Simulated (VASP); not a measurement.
Ti:

```
Ti
1.0
    -1.65741    1.65741    1.64100
     1.65741   -1.65741    1.64100
     1.65741    1.65741   -1.64100
Ti
1
Direct
  0.00000 0.00000 0.00000
```

This cell differs from its parent crystal: equal xx and yy strain of +1 %.

Base run:

```yaml
Program: VASP 6.6.1
Functional: PBEsol
Potentials_or_basis: VASP PAW PBE potentials, release 64 (Ti_sv)
Cutoff: 500 eV
k_mesh: 17 × 17 × 17
Occupations: fermi-dirac, width 0.08 eV
Spin: no spin polarisation
```

Its results: band gap on the k mesh zero (bands 6 and 7 overlap by 1.55 eV); pressure -8.4 GPa.

Q: The run is repeated on the same cell with these changes: cutoff from 500 eV to 400 eV; further incar settings from ALGO = Normal; EDIFF = 1e-06; NBANDS = 12 to ALGO = Normal; EDIFF = 1e-08; NBANDS = 12. What comes out?

A: Band gap on the k mesh zero (bands 6 and 7 overlap by 1.55 eV); pressure -9.0 GPa.

Caveats: the cell stands under tension; the PAW data sets were made with another functional, which shifts forces and pressure a little.

Cost: of two timed runs behind this, the shorter needed 68 s of wall time and the longer 81 s, on one MPI rank of Intel Xeon (Emerald Rapids). Among them: PBEsol single point, 81 s. Launch command: `mpirun -np 1 vasp_std > vasp.out`. The hosts were shared, so the times are rough.
